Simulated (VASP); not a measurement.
Input of a VASP 6.6.1 run:

The input POSCAR:

```
Yb
1.0
   -1.9536234387      1.9536234387      1.9536234387
    1.9536234387     -1.9536234387      1.9536234387
    1.9536234387      1.9536234387     -1.9536234387
Yb
1
Direct
    0.0000000000      0.0000000000      0.0000000000
```

File INCAR.step1:

```
PREC = Accurate ; ENCUT = 520
ISMEAR = -1 ; SIGMA = 0.1
LREAL = F ; LASPH = T
NELM = 60 ; NBANDS = 18
GGA = PE ; ALGO = Normal
EDIFF = 1E-4 ; LWAVE = T
LCHARG = F
```

File INCAR.step2:

```
PREC = Accurate ; ENCUT = 520
EDIFF = 1E-7 ; ISMEAR = -1
SIGMA = 0.1 ; LREAL = F
LASPH = T ; NELM = 60
ALGO = Normal ; ISIF = 2
LWAVE = F ; LCHARG = T
METAGGA = R2SCAN ; LMIXTAU = T
LELF = T ; LVHAR = T
NBANDS = 18 ; ISTART = 1
```

The input KPOINTS:

```
Automatic mesh
0
Gamma
  12 12 12
```

Potentials or basis: VASP PAW PBE potentials, release 64 (Yb).

The run is started by

```sh
$ cat potpaw_PBE.64/Yb/POTCAR > POTCAR
$ cp INCAR.step1 INCAR
$ mpirun -np 1 vasp_std > vasp.out
$ cp INCAR.step2 INCAR
$ mpirun -np 1 vasp_std > vasp.out
```

Task: Predict the pressure.

Result: 3.3 GPa.

Task: Estimate the band gap on the k mesh.

Result: Zero (bands 12 and 13 overlap by 0.90 eV).

Caveat: the cell stands under pressure; the PAW data sets were made with another functional, which shifts forces and pressure a little; spin-orbit coupling is left out, which moves the levels of the heavy elements. Spin polarisation is off, so any magnetic state and its effect on volume and gap are missing.

Cost: the r2SCAN single point behind this took 2 min (wall time) on one MPI rank of Intel Xeon 6975P-C (Granite Rapids). The host was shared, so the time is rough.
